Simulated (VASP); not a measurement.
Runs of VASP 6.6.1 on V. The structure is cubic, space group Im-3m (No. 229). Conventional cell: a = 3.024 Å, b = 3.024 Å, c = 3.024 Å, α = 90.00°, β = 90.00°, γ = 90.00°. Within 3.5 Å of V (site symmetry m-3m) lie 14 V at 2.62 to 3.02 Å. 

```csv
spin,gap on the mesh (eV),pressure (GPa),moment (μB)
"collinear, ferromagnetic start",none,(a),2.31
"collinear, antiferromagnetic start",none,30.8,0.00
collinear,none,7.4,0.00
off,none,7.4,-
```

Alike in all rows: task single point; level PBE+U; potentials or basis VASP PAW PBE potentials, release 64 (V_sv); V d U = 4.3 eV; cell as given; k mesh 10 × 10 × 10; cutoff (eV) 500; smearing fermi-dirac 0.1 eV.

**Question.** Fill in the values left out.

**Answer.** (a) 18.6.

Caveats: the cell stands under pressure; the U is typed as a test and isn't derived for this compound; the antiferromagnetic order is the one typed at the start, and another may lie lower (at least some runs); U without spin polarisation on a metal has little footing (at least some runs).

A gap of «none» marks levels without a gap at the run's occupations.

Time and hardware: 4 timed runs behind this (PBE+U single point; inputs of 2 atoms) took 33 s to 2.4 min of wall time each, on one MPI rank of Intel Xeon 8259CL. Launch command: `mpirun -np 1 vasp_std > vasp.out`. The hosts were shared with other jobs.
